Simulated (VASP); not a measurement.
Set up this calculation in VASP 6.6.1, as the native input.

- Task: single point
- Functional: PBE
- Potentials or basis: VASP PAW PBE potentials, release 64 (Be, Se)
- Cutoff: 600 eV
- k mesh: 3 × 3 × 3
- Occupations: gaussian, width 0.2 eV
- Spin: no spin polarisation
- Dipole correction: no
- Further INCAR settings: ALGO = Normal; EDIFF = 1e-06; NBANDS = 30

The structure of BeSe3 lies in POSCAR:

```
BeSe3
1.0
    7.1094496600      0.0000000000      0.0000000000
   -3.5547248300      6.1569640125      0.0000000000
    0.0000000000      0.0000000000      5.0051656719
Be Se
2 6
Direct
    0.0000000000      0.0000000000      0.2517082365
    0.0000000000      0.0000000000      0.7482917635
    0.8265066777      0.1734933223      0.6765376484
    0.8265066777      0.6530133553      0.6765376484
    0.3469866447      0.1734933223      0.6765376484
    0.1734933223      0.8265066777      0.3234623516
    0.6530133553      0.8265066777      0.3234623516
    0.1734933223      0.3469866447      0.3234623516
```

The cell was generated, and may not be a known phase.

The input as run:

INCAR

```
PREC = Accurate
ENCUT = 600
EDIFF = 1E-6
ISMEAR = 0
SIGMA = 0.2
LREAL = False
LASPH = True
NELM = 120
ALGO = Normal
ISIF = 2
LWAVE = False
LCHARG = False
GGA = PE
NBANDS = 30
GGA_COMPAT = False
```

KPOINTS

```
regular mesh
0
Gamma
  3 3 3
```

Potentials or basis: VASP PAW PBE potentials, release 64 (Be, Se).

Run with:

```bash
$ cat potpaw_PBE.64/Be/POTCAR potpaw_PBE.64/Se/POTCAR > POTCAR
$ mpirun -np 1 vasp_std > vasp.out
```

Results of the run:

```
Pressure               : 0.0 GPa
Largest force          : 0.043 eV/Å
Band gap on the k mesh : zero (bands 20 and 21 overlap by 0.11 eV)
```

Caveat: the k points lie up to 0.42 Å⁻¹ apart; semilocal functionals underestimate gaps, and a narrow one can read as zero.

It took 51 s on 1 thread of Intel(R) Xeon(R) Processor (Emerald Rapids), with other jobs on the host, peak memory 0.38 GiB.
